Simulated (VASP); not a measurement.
# Al15CN16 (a cell with a defect) in VASP: a series of runs, part 2 of 2

VASP 6.6.1. Earlier steps stand in the parts before.

**3. Relaxation of the atoms, PBE**

Contents of INCAR:

```
ALGO = Normal
EDIFF = 1E-7
EDIFFG = -0.03
ENCUT = 520
GGA = PE
GGA_COMPAT = F
IBRION = 2
ISIF = 2
ISMEAR = 0
LASPH = T
LCHARG = F
LREAL = Auto
LWAVE = F
NELECT = 130.0
NELM = 120
NELMIN = 4
NSW = 100
PREC = Accurate
SIGMA = 0.01
```

Contents of KPOINTS:

```
Automatic mesh
0
Gamma
  1 1 1
  0.25 0.25 0.25
```

Contents of POSCAR:

```
Al15CN16
1.0
    6.2604124000      0.0000000600      0.0000000000
   -3.1302062500      5.4216761500      0.0000000000
    0.0000000000      0.0000000000     10.0361163400
Al C N
15 1 16
Direct
    0.3333333300      0.1666666700      0.2496174300
    0.3333333300      0.1666666700      0.7496174300
    0.1666666700      0.3333333300      0.9996174300
    0.3333333300      0.6666666700      0.2496174300
    0.1666666700      0.8333333300      0.4996174300
    0.3333333300      0.6666666700      0.7496174300
    0.1666666700      0.8333333300      0.9996174300
    0.8333333300      0.1666666700      0.2496174300
    0.6666666700      0.3333333300      0.4996174300
    0.8333333300      0.1666666700      0.7496174300
    0.6666666700      0.3333333300      0.9996174300
    0.8333333300      0.6666666700      0.2496174300
    0.6666666700      0.8333333300      0.4996174300
    0.8333333300      0.6666666700      0.7496174300
    0.6666666700      0.8333333300      0.9996174300
    0.1666666700      0.3333333300      0.4996174300
    0.3333333300      0.1666666700      0.4403825700
    0.1666666700      0.3333333300      0.1903825700
    0.3333333300      0.1666666700      0.9403825700
    0.1666666700      0.3333333300      0.6903825700
    0.3333333300      0.6666666700      0.4403825700
    0.1666666700      0.8333333300      0.1903825700
    0.3333333300      0.6666666700      0.9403825700
    0.1666666700      0.8333333300      0.6903825700
    0.8333333300      0.1666666700      0.4403825700
    0.6666666700      0.3333333300      0.1903825700
    0.8333333300      0.1666666700      0.9403825700
    0.6666666700      0.3333333300      0.6903825700
    0.8333333300      0.6666666700      0.4403825700
    0.6666666700      0.8333333300      0.1903825700
    0.8333333300      0.6666666700      0.9403825700
    0.6666666700      0.8333333300      0.6903825700
```

Potentials or basis: VASP PAW PBE potentials, release 64 (Al, C, N).

Command:

```sh
> cat potpaw_PBE.64/Al/POTCAR potpaw_PBE.64/C/POTCAR potpaw_PBE.64/N/POTCAR > POTCAR
> mpirun -np 1 vasp_std > vasp.out
```

OUTCAR:

```text
EDIFF = 1E-7
   EDIFFG = -0.03
   ENCUT = 520
   GGA = PE
   IBRION = 2
   ISIF = 2
   ISMEAR = 0
   LASPH = T
   LREAL = Auto
   NELECT = 130.0
   NELM = 120
   NELMIN = 4
   NSW = 100
   PREC = Accurate

 ion  position               nearest neighbor table
   1  0.333  0.167  0.250-  18 1.90  26 1.90  22 1.90  17 1.91   3 3.09   9 3.09  11 3.09   5 3.09
                             7 3.09   8 3.13   8 3.13   4 3.13   4 3.13  12 3.13  12 3.13
   2  0.333  0.167  0.750-  20 1.90  28 1.90  24 1.90  19 1.91   3 3.09   9 3.09  11 3.09   5 3.09
                             7 3.09  10 3.13  10 3.13   6 3.13   6 3.13  14 3.13  14 3.13
   3  0.167  0.333  1.000-  19 1.90  27 1.90  23 1.90  18 1.91   1 3.09   2 3.09   8 3.09  10 3.09
                             4 3.09   6 3.09  11 3.13  11 3.13   7 3.13   7 3.13  15 3.13  15 3.13
   4  0.333  0.667  0.250-  22 1.90  30 1.90  18 1.90  21 1.91   5 3.09   7 3.09  13 3.09  15 3.09
                             3 3.09  12 3.13  12 3.13   1 3.13   1 3.13   8 3.13   8 3.13
   5  0.167  0.833  0.500-  21 1.90  29 1.90  17 1.90  24 1.91   4 3.09   6 3.09  12 3.09  14 3.09
                             1 3.09   2 3.09  13 3.13  13 3.13   9 3.13   9 3.13
   6  0.333  0.667  0.750-  24 1.90  32 1.90  20 1.90  23 1.91   5 3.09   7 3.09  13 3.09  15 3.09
                             3 3.09  14 3.13  14 3.13   2 3.13   2 3.13  10 3.13  10 3.13
   7  0.167  0.833  1.000-  23 1.90  31 1.90  19 1.90  22 1.91   4 3.09   6 3.09  12 3.09  14 3.09
                             1 3.09   2 3.09  15 3.13  15 3.13   3 3.13   3 3.13  11 3.13  11 3.13
   8  0.833  0.167  0.250-  26 1.90  18 1.90  30 1.90  25 1.91   9 3.09  11 3.09   3 3.09  13 3.09
                            15 3.09   1 3.13   1 3.13  12 3.13  12 3.13   4 3.13   4 3.13
   9  0.667  0.333  0.500-  25 1.90  17 1.90  29 1.90  28 1.91   8 3.09  10 3.09   1 3.09   2 3.09
[... 16 lines left out ...]
  19  0.333  0.167  0.940-   3 1.90  11 1.90   7 1.90   2 1.91
  20  0.167  0.333  0.690-   2 1.90  10 1.90   6 1.90  16 1.91
  21  0.333  0.667  0.440-   5 1.90  13 1.90  16 1.90   4 1.91
[... 9 lines left out ...]
  31  0.833  0.667  0.940-  15 1.90   7 1.90  11 1.90  14 1.91
  32  0.667  0.833  0.690-  14 1.90   6 1.90  10 1.90  13 1.91

  LATTYP: Found a hexagonal cell.
 ALAT       =     6.2604124000
 C/A-ratio  =     1.6031078624

  Lattice vectors:

 A1 = (   6.2604124000,   0.0000000600,   0.0000000000)
 A2 = (  -3.1302062500,   5.4216761500,   0.0000000000)
 A3 = (   0.0000000000,   0.0000000000,  10.0361163400)

Analysis of symmetry for initial positions (statically):
=====================================================================
 Subroutine PRICEL returns:
 Original cell was already a primitive cell.

 Routine SETGRP: Setting up the symmetry group for a
 hexagonal supercell.

 Subroutine GETGRP returns: Found  6 space group operations
 (whereof  2 operations were pure point group operations)
 out of a pool of 24 trial point group operations.

The static configuration has the point symmetry C_1h.
 The point group associated with its full space group is C_3v.

Analysis of symmetry for dynamics (positions and initial velocities):
=====================================================================
 Subroutine PRICEL returns:
 Original cell was already a primitive cell.

 Routine SETGRP: Setting up the symmetry group for a
 hexagonal supercell.

 Subroutine GETGRP returns: Found  6 space group operations
 (whereof  2 operations were pure point group operations)
 out of a pool of 24 trial point group operations.

The dynamic configuration has the point symmetry C_1h.
 The point group associated with its full space group is C_3v.

 Subroutine INISYM returns: Found  6 space group operations
 (whereof  2 operations are pure point group operations),
[... 133 lines left out ...]
   LREAL  =      T    real-space projection
   EDIFFG = -.3E-01   stopping-criterion for IOM
   NSW    =    100    number of steps for IOM
   IBRION =      2    ionic relax: 0-MD 1-quasi-New 2-CG
   NFREE  =      1    steps in history (QN), initial steepest desc. (CG)
   ISIF   =      2    stress and relaxation
   ISYM   =      2    0-nonsym 1-usesym 2-fastsym
   POTIM  = 0.5000    time-step for ionic-motion
   TEBEG  =    0.0;   TEEND  =   0.0 temperature during run
   PSTRESS=    0.0 pullay stress
   NELECT =     130.0000    total number of electrons
   NUPDOWN=      -1.0000    fix difference up-down
   EMIN   =  10.00;   EMAX   =-10.00  energy-range for DOS
   EFERMI =   0.00;   METHOD = LEGACY
   ISMEAR =     0;   SIGMA  =   0.01  broadening in eV -4-tet -1-fermi 0-gaus
   EFERMI_NEDOS =   21; number of points for ismear=-14 and -15
   IALGO  =     38    algorithm
   IMIX   =      4    mixing-type and parameters
     AMIX     =   0.40;   BMIX     =  1.00
     AMIX_MAG =   1.60;   BMIX_MAG =  1.00
  volume/ion in A,a.u.               =      10.65        71.84
  Fermi-wavevector in a.u.,A,eV,Ry     =   1.187468  2.243989 19.185303  1.410080
  Thomas-Fermi vector in A             =   2.323619
   LORBIT       =      0    0 simple, 1 ext, 2 COOP (PROOUT), +10 PAW based schemes
   GGA     = PE    functional components
   LHFCALC =     F    Hartree Fock is set to
   AEXX    =    0.0000 exact exchange contribution
   IVDW    =     0    specifies the selected vdW correction
   LEPSILON=     F    determine dielectric tensor
   LRPA    =     F    only Hartree local field effects (RPA)
 conjugate gradient relaxation of ions
 non-spin polarized calculation
 Gauss-broadening in eV      SIGMA  =   0.01
  energy-cutoff  :      520.00
  volume of cell :      340.65
 maximum number of plane-waves:      9150
 NGX is ok and might be reduce to    48

--------------------------------------- Ionic step        1  -------------------------------------------

 number of electron     129.9999982 magnetization

 Free energy of the ion-electron system (eV)
  ---------------------------------------------------
  ext. energy  EPLUGINS =         0.00000000
  ---------------------------------------------------
  free energy    TOTEN  =      -228.28816072 eV

  energy without entropy =     -228.28816072  energy(sigma->0) =     -228.28816072

------------------------ aborting loop because EDIFF is reached ----------------------------------------

  FORCE on cell =-STRESS in cart. coord.  units (eV):
  Direction    XX          YY          ZZ          XY          YZ          ZX
  --------------------------------------------------------------------------------------
  -------------------------------------------------------------------------------------
  Total        5.7690551      5.7690551     14.9135390      0.0000000      0.0000000      0.0000000
  in kB       27.1339525     27.1339525     70.1437682      0.0000000      0.0000000      0.0000000
  external PRESSURE =      41.4705578 kB  Pullay stress =       0.0000000 kB
[... 179 lines left out ...]
  FREE ENERGIE OF THE ION-ELECTRON SYSTEM (eV)
  ---------------------------------------------------
  free  energy   TOTEN  =      -228.4927779268 eV

  energy  without entropy=     -228.4927779268  energy(sigma->0) =     -228.49277793

[... ionic steps 4 to 27 ...]

--------------------------------------- Ionic step       28  -------------------------------------------

 number of electron     129.9999995 magnetization

------------------------ aborting loop because EDIFF is reached ----------------------------------------
[... 127 lines left out ...]
--------------------------------------- Ionic step       30  -------------------------------------------

 number of electron     129.9999995 magnetization

 Free energy of the ion-electron system (eV)
  ---------------------------------------------------
  ext. energy  EPLUGINS =         0.00000000
  ---------------------------------------------------
  free energy    TOTEN  =      -228.81225707 eV

  energy without entropy =     -228.81225707  energy(sigma->0) =     -228.81225707

 E-fermi :   8.1809     XC(G=0): -10.8371

 val. band max:        8.1188475544   @ k =   0.2500   0.2500   0.2500
 cond. band min:       9.9151790451   @ k =   0.2500   0.2500   0.2500
 fundamental gap:      1.7963314907
 Fermi energy:         8.1808902676

 k-point     1 :       0.2500    0.2500    0.2500
  band No.  band energies     occupation
      1      -8.9751      2.00000
      2      -8.5850      2.00000
      3      -8.3872      2.00000
      4      -8.2663      2.00000
      5      -8.0311      2.00000
      6      -7.9646      2.00000
[... 69 lines left out ...]
     76      12.4498      0.00000
     77      12.5964      0.00000
 [bands above 77 left out]

------------------------ aborting loop because EDIFF is reached ----------------------------------------

  FORCE on cell =-STRESS in cart. coord.  units (eV):
  Direction    XX          YY          ZZ          XY          YZ          ZX
  --------------------------------------------------------------------------------------
  -------------------------------------------------------------------------------------
  Total        0.4631573      0.4631573     22.1268487      0.0000000      0.0000000      0.0000000
  in kB        2.1783962      2.1783962    104.0705727      0.0000000      0.0000000      0.0000000
  external PRESSURE =      36.1424551 kB  Pullay stress =       0.0000000 kB
[... 47 lines left out ...]
  FREE ENERGIE OF THE ION-ELECTRON SYSTEM (eV)
  ---------------------------------------------------
  free  energy   TOTEN  =      -228.8122570723 eV

  energy  without entropy=     -228.8122570723  energy(sigma->0) =     -228.81225707

 reached required accuracy - stopping structural energy minimisation
```

Run time: 48 min. Hardware: 1 thread of AMD EPYC 9755, shared host; peak memory 0.44 GiB.

Results:

| Quantity | Value |
| --- | --- |
| Free energy | -228.8123 eV |
| Energy gained by relaxing | 16.4 meV/atom |
| Ionic steps | 30 |
| Largest force after relaxing | 0.020 eV/Å |

Forces on the atoms (eV/Å):
```
Al   0.010 -0.006 -0.003
Al   0.000  0.000  0.010
Al   0.000  0.000  0.020
Al   0.000  0.012 -0.003
Al   0.000  0.000  0.001
Al   0.000  0.000  0.010
Al   0.000  0.000  0.000
Al  -0.010 -0.006 -0.003
Al   0.000  0.000  0.001
Al   0.000  0.000  0.010
Al   0.000  0.000  0.000
Al   0.000  0.000 -0.014
Al   0.000  0.000  0.001
Al   0.000  0.000  0.005
Al   0.000  0.000  0.000
C    0.000  0.000 -0.008
N    0.010 -0.006 -0.005
N    0.000  0.000  0.006
N   -0.003  0.002  0.006
N    0.000  0.000 -0.006
N    0.000  0.012 -0.005
N    0.000  0.000 -0.014
N    0.000 -0.003  0.006
N    0.000  0.000  0.009
N   -0.010 -0.006 -0.005
N    0.000  0.000 -0.014
N    0.003  0.002  0.006
N    0.000  0.000  0.009
N    0.000  0.000 -0.008
N    0.000  0.000 -0.014
N    0.000  0.000 -0.004
N    0.000  0.000  0.009
```

Step by step:
| step | energy change (eV) | largest force (eV/Å) | pressure (GPa) |
| --- | --- | --- | --- |
| 1 | 0.0000 | 1.3111 | 4.15 |
| 2 | -0.1210 | 1.1291 | 4.86 |
| 3 | -0.2046 | 0.7360 | 4.51 |
| 4 | -0.2649 | 0.4483 | 4.78 |
| 5 | -0.2707 | 0.3221 | 4.89 |
| 6 | -0.2893 | 0.2719 | 4.94 |
| 7 | -0.2893 | 0.2709 | 4.93 |
| 8 | -0.3023 | 0.2339 | 4.94 |
| 9 | -0.3158 | 0.3020 | 4.94 |
| 10 | -0.3205 | 0.3016 | 4.94 |
| 11 | -0.3340 | 0.3021 | 4.91 |
| 12 | -0.3574 | 0.2970 | 4.85 |
| 13 | -0.3907 | 0.2982 | 4.67 |
| 14 | -0.3868 | 0.6191 | 4.21 |
| 15 | -0.4028 | 0.3671 | 4.50 |
| 16 | -0.4296 | 0.3313 | 4.38 |
| 17 | -0.4643 | 0.4346 | 4.08 |
| 18 | -0.4648 | 0.4311 | 4.11 |
| 19 | -0.4820 | 0.3597 | 4.02 |
| 20 | -0.5038 | 0.2171 | 3.79 |
| 21 | -0.5043 | 0.2249 | 3.74 |
| 22 | -0.5169 | 0.1231 | 3.63 |
| 23 | -0.5173 | 0.1321 | 3.60 |
| 24 | -0.5209 | 0.0864 | 3.59 |
| 25 | -0.5213 | 0.0783 | 3.59 |
| 26 | -0.5227 | 0.0456 | 3.59 |
| 27 | -0.5231 | 0.0475 | 3.59 |
| 28 | -0.5238 | 0.0333 | 3.60 |
| 29 | -0.5238 | 0.0326 | 3.60 |
| 30 | -0.5241 | 0.0199 | 3.61 |

Final structure:
```
CELL_PARAMETERS angstrom
6.26041 0.00000 0.00000
-3.13021 5.42168 0.00000
0.00000 0.00000 10.03612
ATOMIC_POSITIONS crystal
Al 0.32856 0.17144 0.24304
Al 0.33419 0.16581 0.75358
Al 0.16667 0.33333 0.96972
Al 0.32856 0.65711 0.24304
Al 0.16481 0.83240 0.49713
Al 0.33419 0.66839 0.75358
Al 0.16784 0.83392 0.00316
Al 0.84289 0.17144 0.24304
Al 0.66760 0.33519 0.49713
Al 0.83161 0.16581 0.75358
Al 0.66608 0.33216 0.00316
Al 0.83333 0.66667 0.25102
Al 0.66760 0.83240 0.49713
Al 0.83333 0.66667 0.74866
Al 0.66608 0.83392 0.00316
C 0.16667 0.33333 0.49586
N 0.32243 0.17757 0.43299
N 0.16667 0.33333 0.17572
N 0.34133 0.15867 0.94529
N 0.16667 0.33333 0.75654
N 0.32243 0.64486 0.43299
N 0.16445 0.83222 0.19199
N 0.34133 0.68265 0.94529
N 0.16796 0.83398 0.68725
N 0.85514 0.17757 0.43299
N 0.66778 0.33555 0.19199
N 0.81735 0.15867 0.94529
N 0.66602 0.33204 0.68725
N 0.83333 0.66667 0.43963
N 0.66778 0.83222 0.19199
N 0.83333 0.66667 0.93954
N 0.66602 0.83398 0.68725
```

Caveat: the k points lie up to 1.16 Å⁻¹ apart, too coarse for converged energies, forces and pressures; the cell carries a net charge on a neutralising background, which shifts energy and pressure; the cell is charged against a uniform background, so pressure and absolute levels hang on convention.
